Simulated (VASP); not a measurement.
**Al2Ru: single point with r2SCAN**

The system is Al2Ru.

```
Al Ru
1.0
    -1.58956    1.58956    4.31594
     1.58956   -1.58956    4.31594
     1.58956    1.58956   -4.31594
Al Ru
2 1
Cartesian
  0.0000 0.0000 5.6773
  0.0000 0.0000 2.9546
  0.0000 0.0000 0.0000
```

| Property | Result |
| --- | --- |
| Program | VASP 6.6.1 |
| Task | single point |
| Functional | r2SCAN |
| Potentials or basis | VASP PAW PBE potentials, release 64 (Al, Ru_pv) |
| Cutoff | 520 eV |
| k mesh | 18 × 18 × 18 |
| Occupations | gaussian, width 0.1 eV |
| Spin | no spin polarisation |
| Dipole correction | no |
| Further INCAR settings | ALGO = Normal; EDIFF = 1e-06; NBANDS = 17 |

The pressure is -9.5 GPa. The largest force is 0.011 eV/Å and the band gap on the k mesh is zero (bands 10 and 11 overlap by 0.06 eV).

Forces in eV/Å, atoms in the order of the input:
```
Al   0.000  0.000  0.011
Al   0.000  0.000 -0.011
Ru   0.000  0.000  0.000
```

Stress tensor (GPa, compression positive):
```
-9.49  0.00  0.00
 0.00 -9.49  0.00
 0.00  0.00 -9.60
```

Levels at points of the mesh, in eV from the Fermi level:
| k point | band 8 | band 9 | band 10 | band 11 | band 12 | band 13 |
| --- | --- | --- | --- | --- | --- | --- |
| (0.00, 0.00, 0.00) | -2.09 | -2.09 | -1.16 | 2.25 | 4.86 | 6.13 |
| (0.50, 0.00, 0.00) | -2.90 | -2.70 | -1.54 | 0.55 | 2.91 | 5.13 |
| (0.50, 0.50, 0.00) | -3.07 | -1.28 | -0.52 | 0.30 | 1.77 | 1.89 |
| (0.50, 0.50, 0.50) | -1.68 | -1.68 | -1.14 | 3.21 | 3.21 | 6.45 |

Run time: 44 min on 1 thread of Oxide Virtual Turin-like Processor (shared host), peak memory 0.45 GiB.

Caveat: the cell stands under tension; the PAW data sets were made with another functional, which shifts forces and pressure a little.
